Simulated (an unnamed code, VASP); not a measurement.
**Two plane-wave programs on NbAs**

```
CELL_PARAMETERS angstrom
0.00000 2.05534 2.05534
2.05534 0.00000 2.05534
2.05534 2.05534 0.00000
ATOMIC_POSITIONS crystal
Nb 0.00000 0.00000 0.00000
As 0.50000 0.50000 0.50000
```

Change from the starting cell: volume scaled by 0.5, PAW files.

Alike in both runs: task single point; functional LDA; k mesh 14 × 14 × 14; occupations fermi-dirac, width 0.05 eV; no spin polarisation.

|  | VASP | unnamed code |
| --- | --- | --- |
| version | VASP 6.6.1 | unnamed code |
| potentials or method | VASP PAW LDA potentials, release 64 (Nb_sv, As) | PAW with the unnamed code's default frozen-core files, scalar-relativistic |
| plane-wave cutoff (eV) | 500 | 420 |
| valence electrons in the cell | 18 | 28 |

```csv
,VASP,unnamed code,unnamed code less VASP
pressure (GPa),505.5,493.9,-11.55
```

LDA's correlation is that of Perdew and Zunger in VASP and of Perdew and Wang (1992) in the unnamed code. Both programs put the cell under a high pressure, so it lies far from rest at this level. VASP's potentials hold 18 valence electrons a cell and the unnamed code's 28, so a difference there can come from the potentials and not from the codes.

Noted on VASP's run: the cell as given lies far from equilibrium.

Run times:

- unnamed code: 3 s of wall time on 1 thread of an Arm Neoverse V1, started by `dft run input.yaml --threads 1 --pin off --max-ram 2048MiB --backend cpu --events-out ev --progress --plain --runs-dir out`.

Each time is that of a single run on a shared host, so it is rough. A time includes anything else that the run computed. The unnamed code was a development build. These times show the scale of the cost.
